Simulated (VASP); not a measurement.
Here is a VASP 6.6.1 calculation.

Contents of INCAR:

```
  PREC = Accurate
  ENCUT = 520
  EDIFF = 1E-6
  ISMEAR = 0
  SIGMA = 0.1
  LREAL = F
  LASPH = T
  NELM = 150
  ALGO = Normal
  ISIF = 2
  LWAVE = F
  LCHARG = F
  ISPIN = 2
  MAGMOM = 7 1 0 0
  LORBIT = 11
  LMAXMIX = 6
  GGA = PE
  NBANDS = 32
```

The input KPOINTS:

```
regular mesh
0
Gamma
  4 4 4
```

POSCAR

```
EuTiSe2
1.0
    4.5952588000      0.0000000000      0.0000000000
    0.0000000000      2.6092094700      3.5178784700
    0.0000000000     -2.6092094700      3.5178784700
Eu Ti Se
1 1 2
Direct
    0.0000000000      0.0005396900      0.0005396900
    0.5000000000      0.6115784600      0.6115784600
    0.5000000000      0.4510784100      0.1518024500
    0.5000000000      0.1518024500      0.4510784100
```

Potentials or basis: VASP PAW PBE potentials, release 64 (Eu, Ti_sv, Se).

Command:

```bash
$ cat potpaw_PBE.64/Eu/POTCAR potpaw_PBE.64/Ti_sv/POTCAR potpaw_PBE.64/Se/POTCAR > POTCAR
$ mpirun -np 1 vasp_std > vasp.out
```

Q: What does it give for the net moment?

A: 7.19 μB per cell.

Q: Predict the site moments.

A: Eu +6.62; Ti +0.07; Se -0.01 μB.

Forces on the atoms (eV/Å):
```
Eu    0.000   0.000  -0.322
Ti    0.000   0.000   0.136
Se    0.000  64.526   0.093
Se    0.000 -64.526   0.093
```

Caveat: the k points lie up to 0.37 Å⁻¹ apart; atoms lie so close that the PAW spheres overlap strongly, which falsifies energies and pressures; a cell with one magnetic atom can't hold antiferromagnetic order, which such compounds often take; forces of over 1 eV/Å act on the atoms, so gaps and moduli don't describe the material at rest. The state reached can hang on the start; a lower one may exist.

Time and hardware: the PBE single point behind this (4 atoms in its input) took 1.7 min on one MPI rank of Intel Xeon 6975P-C (Granite Rapids). The host was shared, so the time is rough.
